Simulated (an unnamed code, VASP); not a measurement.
## One calculation of Si, two programs

```xyz
2
Lattice="-2.4151 2.4151 1.2703 2.4151 -2.4151 1.2703 2.4151 2.4151 -1.2703" Properties=species:S:1:pos:R:3 pbc="T T T"
Si    2.4151    0.0000    0.6351
Si    0.0000    0.0000    1.2703
```

Alike in both runs: task single point; functional LDA; k mesh 28 × 28 × 28; occupations gaussian, width 0.15 eV; no spin polarisation.

```csv
,VASP,unnamed code
version,VASP 6.6.1,unnamed code
potentials or method,"VASP PAW LDA potentials, release 64 (Si)","scalar-relativistic, plane waves, PAW"
plane-wave cutoff (eV),520,420
valence electrons in the cell,8,8
```

```tsv
	VASP	unnamed code	unnamed code less VASP
gap on the k mesh at the Fermi level (eV)	none	none	-
pressure (GPa)	0.0	-0.1	-0.08
traceless stress, the component that is largest in VASP (GPa)	3.75	3.72	-0.027
```

LDA's correlation is that of Perdew and Zunger in VASP and of Perdew and Wang (1992) in the unnamed code. A gap of «none» marks a metal or a gap that the smearing closes.

Time and hardware:

- unnamed code: 52 s of wall time on 1 thread of an Intel Xeon at 2.5 GHz (Skylake/Cascade Lake), started by `dft run input.yaml --threads 1 --pin off --max-ram 2560MiB --backend cpu --events-out ev --progress --plain --runs-dir out`.

Each run was timed once on a shared host, so it is rough. A time includes anything else that the run computed. The unnamed code was a development build. These times show the scale of the cost.
